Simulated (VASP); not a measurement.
# HfGe (CsCl type) (Pm-3m) in VASP: notebook

The runs below take HfGe (CsCl type) through single point, with PBEsol.

Program: VASP 6.6.1. These are calculated values, not measurements. Logs are shortened: lines on timing, memory, paths and dates and some standing lists are left out, and cuts for length are marked.

### 1 The cell of the first run

The structure is cubic, space group Pm-3m (No. 221). The conventional cell has a = 2.710 Å, b = 2.710 Å, c = 2.710 Å, α = 90.00°, β = 90.00°, γ = 90.00°. Hf (site symmetry m-3m) has 8 Ge at 2.35 Å and 6 Hf at 2.71 Å within 3.1 Å. Within 3.1 Å of Ge (site symmetry m-3m) lie 8 Hf at 2.35 Å and 6 Ge at 2.71 Å.

### 2 Single point, PBEsol (9.95 Å³/atom)

File INCAR:

```
SYSTEM = HfGe
PREC     = Accurate       ! precision mode
ENCUT    = 500            ! plane-wave cutoff, eV
EDIFF    = 1E-6           ! SCF threshold, eV
ISMEAR   = -1             ! smearing method
SIGMA    = 0.05           ! smearing width, eV
LREAL    = .False.        ! projectors in reciprocal space
LASPH    = .True.         ! aspherical terms in the spheres
NELM     = 120            ! most SCF steps
ALGO     = Normal         ! electronic algorithm
ISIF     = 2              ! what is computed and relaxed
LWAVE    = .False.        ! write WAVECAR
LCHARG   = .True.         ! write CHGCAR
GGA      = PS             ! functional
LELF     = .True.         ! ELF
LVHAR    = .True.       
NBANDS   = 19             ! bands
GGA_COMPAT= .False.
```

File KPOINTS:

```
Automatic mesh
0
Gamma
  13 13 13
  0 0 0
```

File POSCAR:

```
HfGe
1.0
    2.7101178481      0.0000000000      0.0000000000
    0.0000000000      2.7101178481      0.0000000000
    0.0000000000      0.0000000000      2.7101178481
Hf Ge
1 1
Direct
    0.0000000000      0.0000000000      0.0000000000
    0.5000000000      0.5000000000      0.5000000000
```

Potentials or basis: VASP PAW PBE potentials, release 64 (Hf_pv, Ge_d).

The run is started by

```
> cat potpaw_PBE.64/Hf_pv/POTCAR potpaw_PBE.64/Ge_d/POTCAR > POTCAR
> mpirun -np 1 vasp_std > vasp.out
```

OUTCAR:

```text
SYSTEM = HfGe
   PREC = Accurate
   ENCUT = 500
   EDIFF = 1E-6
   ISMEAR = -1
   LREAL = .False.
   LASPH = .True.
   NELM = 120
   ISIF = 2
   GGA = PS

 ion  position               nearest neighbor table
   1  0.000  0.000  0.000-   2 2.35   2 2.35   2 2.35   2 2.35   2 2.35   2 2.35   2 2.35   2 2.35

   2  0.500  0.500  0.500-   1 2.35   1 2.35   1 2.35   1 2.35   1 2.35   1 2.35   1 2.35   1 2.35

  LATTYP: Found a simple cubic cell.
 ALAT       =     2.7101178481

  Lattice vectors:

 A1 = (   2.7101178481,   0.0000000000,   0.0000000000)
 A2 = (   0.0000000000,   2.7101178481,   0.0000000000)
 A3 = (   0.0000000000,   0.0000000000,   2.7101178481)

Analysis of symmetry for initial positions (statically):
=====================================================================
 Subroutine PRICEL returns:
 Original cell was already a primitive cell.

 Routine SETGRP: Setting up the symmetry group for a
 simple cubic supercell.

 Subroutine GETGRP returns: Found 48 space group operations
 (whereof 48 operations were pure point group operations)
 out of a pool of 48 trial point group operations.

The static configuration has the point symmetry O_h .

Analysis of symmetry for dynamics (positions and initial velocities):
=====================================================================
 Subroutine PRICEL returns:
 Original cell was already a primitive cell.

 Routine SETGRP: Setting up the symmetry group for a
 simple cubic supercell.

 Subroutine GETGRP returns: Found 48 space group operations
 (whereof 48 operations were pure point group operations)
 out of a pool of 48 trial point group operations.

The dynamic configuration has the point symmetry O_h .

 Subroutine INISYM returns: Found 48 space group operations
 (whereof 48 operations are pure point group operations),
 and found     1 'primitive' translations

----------------------------------------------------------------------------------------

                                     Primitive cell

  volume of cell :      19.9051

  direct lattice vectors                    reciprocal lattice vectors
     2.710117848  0.000000000  0.000000000     0.368987644  0.000000000  0.000000000
     0.000000000  2.710117848  0.000000000     0.000000000  0.368987644  0.000000000
     0.000000000  0.000000000  2.710117848     0.000000000  0.000000000  0.368987644

  length of vectors
     2.710117848  2.710117848  2.710117848     0.368987644  0.368987644  0.368987644

  position of ions in fractional coordinates (direct lattice)
     0.000000000  0.000000000  0.000000000
     0.500000000  0.500000000  0.500000000

  ion indices of the primitive-cell ions
   primitive index   ion index
                 1           1
                 2           2

----------------------------------------------------------------------------------------

 KPOINTS: Automatic mesh

Automatic generation of k-mesh.
 Grid dimensions read from file:
 generate k-points for:   13   13   13

 Generating k-lattice:

  Cartesian coordinates                     Fractional coordinates (reciprocal lattice)
     0.028383665  0.000000000  0.000000000     0.076923077  0.000000000  0.000000000
     0.000000000  0.028383665  0.000000000     0.000000000  0.076923077  0.000000000
     0.000000000  0.000000000  0.028383665     0.000000000  0.000000000  0.076923077

  Length of vectors
     0.028383665  0.028383665  0.028383665

  Shift w.r.t. Gamma in fractional coordinates (k-lattice)
     0.000000000  0.000000000  0.000000000

 Subroutine IBZKPT returns following result:
 ===========================================

 Found     84 irreducible k-points:

 Following reciprocal coordinates:
            Coordinates               Weight
  0.000000  0.000000  0.000000      1.000000
  0.076923  0.000000  0.000000      6.000000
  0.153846  0.000000  0.000000      6.000000
  0.230769  0.000000  0.000000      6.000000
  0.307692  0.000000  0.000000      6.000000
  0.384615  0.000000  0.000000      6.000000
[... 16 lines left out ...]
  0.307692  0.307692  0.000000     12.000000
  0.384615  0.307692  0.000000     24.000000
 [... further k-points ...]
   k-points           NKPTS =     84   k-points in BZ     NKDIM =     84   number of bands    NBANDS=     19
   number of dos      NEDOS =    301   number of ions     NIONS =      2
   total plane-waves  NPLWV =   8000
   dimension x,y,z NGX =    20 NGY =   20 NGZ =   20
   dimension x,y,z NGXF=    40 NGYF=   40 NGZF=   40
   ions per type =               1   1
   NGX,Y,Z   is equivalent  to a cutoff of  12.27, 12.27, 12.27 a.u.
   NGXF,Y,Z  is equivalent  to a cutoff of  24.54, 24.54, 24.54 a.u.
 SYSTEM =  HfGe
   PREC   = accura    normal or accurate (medium, high low for compatibility)
   ISTART =      0    job   : 0-new  1-cont  2-samecut
   ICHARG =      2    charge: 1-file 2-atom 10-const
   ISPIN  =      1    spin polarized calculation?
   LNONCOLLINEAR =      F non collinear calculations
   LSORBIT =      F    spin-orbit coupling
   LASPH  =      T    aspherical Exc in radial PAW
   ENCUT  =  500.0 eV  36.75 Ry    6.06 a.u.   4.94  4.94  4.94*2*pi/ulx,y,z
   NELM   =    120;   NELMIN=  2; NELMDL= -5     # of ELM steps
   EDIFF  = 0.1E-05   stopping-criterion for ELM
   LREAL  =      F    real-space projection
   EDIFFG = 0.1E-04   stopping-criterion for IOM
   NSW    =      0    number of steps for IOM
   IBRION =     -1    ionic relax: 0-MD 1-quasi-New 2-CG
   NFREE  =      0    steps in history (QN), initial steepest desc. (CG)
   ISIF   =      2    stress and relaxation
   ISYM   =      2    0-nonsym 1-usesym 2-fastsym
   POTIM  = 0.5000    time-step for ionic-motion
   TEBEG  =    0.0;   TEEND  =   0.0 temperature during run
   PSTRESS=    0.0 pullay stress
   NELECT =      24.0000    total number of electrons
   NUPDOWN=      -1.0000    fix difference up-down
   EMIN   =  10.00;   EMAX   =-10.00  energy-range for DOS
   EFERMI =   0.00;   METHOD = LEGACY
   ISMEAR =    -1;   SIGMA  =   0.05  broadening in eV -4-tet -1-fermi 0-gaus
   EFERMI_NEDOS =   21; number of points for ismear=-14 and -15
   IALGO  =     38    algorithm
   IMIX   =      4    mixing-type and parameters
     AMIX     =   0.40;   BMIX     =  1.00
     AMIX_MAG =   1.60;   BMIX_MAG =  1.00
  volume/ion in A,a.u.               =       9.95        67.16
  Fermi-wavevector in a.u.,A,eV,Ry     =   1.742437  3.292728 41.308464  3.036086
  Thomas-Fermi vector in A             =   2.814702
   LORBIT       =      0    0 simple, 1 ext, 2 COOP (PROOUT), +10 PAW based schemes
   GGA     = PS    functional components
   LHFCALC =     F    Hartree Fock is set to
   AEXX    =    0.0000 exact exchange contribution
   IVDW    =     0    specifies the selected vdW correction
   LEPSILON=     F    determine dielectric tensor
   LRPA    =     F    only Hartree local field effects (RPA)
 non-spin polarized calculation
  energy-cutoff  :      500.00
  volume of cell :       19.91
 maximum number of plane-waves:       517
 NGX is ok and might be reduce to    20

 number of electron      23.9999974 magnetization

 Free energy of the ion-electron system (eV)
  ---------------------------------------------------
  ext. energy  EPLUGINS =         0.00000000
  ---------------------------------------------------
  free energy    TOTEN  =        -8.35303384 eV

  energy without entropy =       -8.34341955  energy(sigma->0) =       -8.34822670

 E-fermi :  13.5566     XC(G=0): -15.4310

 val. band max:       13.5260749372   @ k =   0.1538   0.1538   0.0000
 cond. band min:      13.5749562839   @ k =   0.3077   0.2308   0.1538
 fundamental gap:      0.0488813466
 Fermi energy:        13.5566374582

 k-point     1 :       0.0000    0.0000    0.0000
  band No.  band energies     occupation
      1     -15.3627      2.00000
      2     -15.3627      2.00000
      3     -15.3627      2.00000
      4     -11.8986      2.00000
      5     -11.8986      2.00000
      6     -11.6541      2.00000
[... 11 lines left out ...]
     18      28.6955      0.00000
     19      30.3105      0.00000

 k-point     2 :       0.0769    0.0000    0.0000
  band No.  band energies     occupation
      1     -15.5413      2.00000
      2     -15.3615      2.00000
      3     -15.3615      2.00000
      4     -11.8957      2.00000
      5     -11.8711      2.00000
      6     -11.6527      2.00000
[... 11 lines left out ...]
     18      28.6360      0.00000
     19      28.7177      0.00000

 k-point     3 :       0.1538    0.0000    0.0000
  band No.  band energies     occupation
      1     -16.0047      2.00000
      2     -15.3582      2.00000
      3     -15.3582      2.00000
      4     -11.8875      2.00000
      5     -11.8009      2.00000
      6     -11.6488      2.00000
[... 11 lines left out ...]
     18      26.3641      0.00000
     19      28.7395      0.00000

 k-point     4 :       0.2308    0.0000    0.0000
  band No.  band energies     occupation
      1     -16.5959      2.00000
      2     -15.3539      2.00000
      3     -15.3539      2.00000
      4     -11.8761      2.00000
      5     -11.7114      2.00000
      6     -11.6434      2.00000
[... 11 lines left out ...]
     18      24.3207      0.00000
     19      28.7497      0.00000

 k-point     5 :       0.3077    0.0000    0.0000
  band No.  band energies     occupation
      1     -17.1637      2.00000
      2     -15.3497      2.00000
      3     -15.3497      2.00000
      4     -11.8639      2.00000
      5     -11.6377      2.00000
      6     -11.6229      2.00000
[... 11 lines left out ...]
     18      25.6068      0.00000
     19      28.7547      0.00000
[... 334 lines left out ...]
      2     -16.2602      2.00000
      3     -15.1759      2.00000
      4     -11.7878      2.00000
      5     -11.6995      2.00000
      6     -11.6287      2.00000
[... 11 lines left out ...]
     18      26.3442      0.00000
     19      28.6893      0.00000

 k-point    22 :       0.4615    0.2308    0.0000
  band No.  band energies     occupation
      1     -17.5720      2.00000
      2     -16.2255      2.00000
      3     -15.1533      2.00000
      4     -11.7838      2.00000
      5     -11.6898      2.00000
      6     -11.6310      2.00000
[... 11 lines left out ...]
     18      25.8941      0.00000
     19      27.1942      0.00000

 k-point    23 :       0.3077    0.3077    0.0000
  band No.  band energies     occupation
      1     -16.9502      2.00000
      2     -16.7100      2.00000
      3     -15.1413      2.00000
      4     -11.7792      2.00000
      5     -11.7257      2.00000
      6     -11.6686      2.00000
[... 11 lines left out ...]
     18      26.9848      0.00000
     19      28.7882      0.00000

 k-point    24 :       0.3846    0.3077    0.0000
  band No.  band energies     occupation
      1     -17.2280      2.00000
      2     -16.7162      2.00000
      3     -15.0780      2.00000
      4     -11.7722      2.00000
      5     -11.7295      2.00000
      6     -11.7006      2.00000
[... 11 lines left out ...]
     18      26.4651      0.00000
     19      28.7532      0.00000

 [... further k-points ...]
[... 5 lines left out ...]
  --------------------------------------------------------------------------------------
  -------------------------------------------------------------------------------------
  Total       31.6195488     31.6195488     31.6195488      0.0000000      0.0000000     -0.0000000
  in kB     2545.0816582   2545.0816582   2545.0816582      0.0000000      0.0000000     -0.0000000
  external PRESSURE =    2545.0816582 kB  Pullay stress =       0.0000000 kB

 VOLUME and BASIS-vectors are now :
 -----------------------------------------------------------------------------
  energy-cutoff  :      500.00
  volume of cell :       19.91
      direct lattice vectors                 reciprocal lattice vectors
     2.710117848  0.000000000  0.000000000     0.368987644  0.000000000  0.000000000
     0.000000000  2.710117848  0.000000000     0.000000000  0.368987644  0.000000000
     0.000000000  0.000000000  2.710117848     0.000000000  0.000000000  0.368987644

 POSITION                                       TOTAL-FORCE (eV/Angst)
 -----------------------------------------------------------------------------------
      0.00000      0.00000      0.00000         0.000000      0.000000      0.000000
      1.35506      1.35506      1.35506         0.000000      0.000000      0.000000
 -----------------------------------------------------------------------------------
    total drift:                               -0.000000      0.000000     -0.000000

  FREE ENERGIE OF THE ION-ELECTRON SYSTEM (eV)
  ---------------------------------------------------
  free  energy   TOTEN  =        -8.3530338430 eV

  energy  without entropy=       -8.3434195473  energy(sigma->0) =       -8.34822670
```

It took 17 s on 1 thread of Intel Xeon 8259CL, shared host; peak memory 0.15 GiB.

What came out:

| Property | Result |
| --- | --- |
| Free energy | -8.3530 eV |
| Pressure | 254.5 GPa |
| Band gap on the k mesh | zero (bands 12 and 13 overlap by 6.18 eV) |

Levels at points of the mesh, in eV from the Fermi level:
```tsv
k point	band 9	band 10	band 11	band 12	band 13	band 14	band 15	band 16
(0.00, 0.00, 0.00)	-15.83	-4.12	-4.12	4.73	4.73	4.73	6.54	6.54
```

Caveat: the cell stands under pressure; the PAW data sets were made with another functional, which shifts forces and pressure a little; spin-orbit coupling is left out, which moves the levels of the heavy elements.

### 3 Single point, PBEsol (11.76 Å³/atom)

This run uses another cell than the first one, of 11.76 Å³/atom.

File INCAR:

```
SYSTEM = HfGe
ALGO     = Normal         ! electronic algorithm
EDIFF    = 1E-6           ! SCF threshold, eV
ENCUT    = 500            ! plane-wave cutoff, eV
GGA      = PS             ! functional
GGA_COMPAT= .False.      
ISIF     = 2              ! what is computed and relaxed
ISMEAR   = -1             ! smearing method
LASPH    = .True.         ! aspherical terms in the spheres
LCHARG   = .False.        ! write CHGCAR
LREAL    = .False.        ! projectors in reciprocal space
LWAVE    = .False.        ! write WAVECAR
NBANDS   = 19             ! bands
NELM     = 120            ! most SCF steps
PREC     = Accurate       ! precision mode
SIGMA    = 0.05           ! smearing width, eV
```

File KPOINTS:

```
k-points
0
Gamma
  13 13 13
  0 0 0
```

File POSCAR:

```
HfGe
1.0
    2.8653107692      0.0000000000      0.0000000000
    0.0000000000      2.8653107692      0.0000000000
    0.0000000000      0.0000000000      2.8653107692
Hf Ge
1 1
Direct
    0.0000000000      0.0000000000      0.0000000000
    0.5000000000      0.5000000000      0.5000000000
```

Potentials or basis: VASP PAW PBE potentials, release 64 (Hf_pv, Ge_d).

The run is started by

```
> cat potpaw_PBE.64/Hf_pv/POTCAR potpaw_PBE.64/Ge_d/POTCAR > POTCAR
> mpirun -np 1 vasp_std > vasp.out
```

Run time: 16 s. Hardware: 1 thread of Intel Xeon 8259CL, shared host; peak memory 0.17 GiB.

It converged, with:

```
Free energy            : -12.5545 eV
Pressure               : 130.8 GPa
Band gap on the k mesh : zero (bands 12 and 13 overlap by 4.70 eV)
```

Levels at points of the mesh, in eV from the Fermi level:
```
           k point  band 9  band 10  band 11  band 12  band 13  band 14  band 15  band 16
(0.00, 0.00, 0.00)  -14.62    -3.14    -3.14     3.70     3.70     3.70     5.76     5.76
```

Caveat: the cell stands under pressure; the PAW data sets were made with another functional, which shifts forces and pressure a little; spin-orbit coupling is left out, which moves the levels of the heavy elements.

### 4 Single point, PBEsol (15.38 Å³/atom)

This run uses another cell than the first one, of 15.38 Å³/atom.

File INCAR:

```
  PREC = Accurate
  ENCUT = 500
  EDIFF = 1E-6
  ISMEAR = -1
  SIGMA = 0.05
  LREAL = False
  LASPH = True
  NELM = 120
  ALGO = Normal
  ISIF = 2
  LWAVE = False
  LCHARG = False
  GGA = PS
  NBANDS = 19
  GGA_COMPAT = False
```

File KPOINTS:

```
Automatic mesh
0
Gamma
  13 13 13
```

File POSCAR:

```
HfGe
1.0
    3.1333356629      0.0000000000      0.0000000000
    0.0000000000      3.1333356629      0.0000000000
    0.0000000000      0.0000000000      3.1333356629
Hf Ge
1 1
Direct
    0.0000000000      0.0000000000      0.0000000000
    0.5000000000      0.5000000000      0.5000000000
```

The run is started by

```
> cat potpaw_PBE.64/Hf_pv/POTCAR potpaw_PBE.64/Ge_d/POTCAR > POTCAR
> mpirun -np 1 vasp_std > vasp.out
```

It took 21 s on 1 thread of Intel Xeon 8259CL, shared host; peak memory 0.17 GiB.

Results (log left out):

| Quantity | Value |
| --- | --- |
| Free energy | -15.7150 eV |
| Pressure | 28.4 GPa |
| Band gap on the k mesh | zero (bands 12 and 13 overlap by 3.10 eV) |

Levels at points of the mesh, in eV from the Fermi level:
```csv
k point,band 8,band 9,band 10,band 11,band 12,band 13,band 14,band 15,band 16,band 17
"(0.00, 0.00, 0.00)",-24.19,-12.77,-2.06,-2.06,2.49,2.49,2.49,4.46,4.46,4.46
```

Caveat: the cell stands under pressure; the PAW data sets were made with another functional, which shifts forces and pressure a little; spin-orbit coupling is left out, which moves the levels of the heavy elements.

### 5 Overview

| cell | gap on the mesh (eV) | pressure (GPa) |
| --- | --- | --- |
| a = 2.710 Å, 2 atoms | none | 254.5 |
| a = 2.865 Å, 2 atoms | none | 130.8 |
| a = 3.133 Å, 2 atoms | none | 28.4 |

Alike in all rows: task single point; level PBEsol; potentials or basis VASP PAW PBE potentials, release 64 (Hf_pv, Ge_d); no spin polarisation; k mesh 13 × 13 × 13; cutoff (eV) 500; smearing fermi-dirac 0.05 eV.

Caveats: the cell stands under pressure; the PAW data sets were made with another functional, which shifts forces and pressure a little; spin-orbit coupling is left out, which moves the levels of the heavy elements.

Absolute energies hang on the potentials; compare differences alone.

The gap in the log of VASP goes by the Fermi energy; the results here count the filled bands.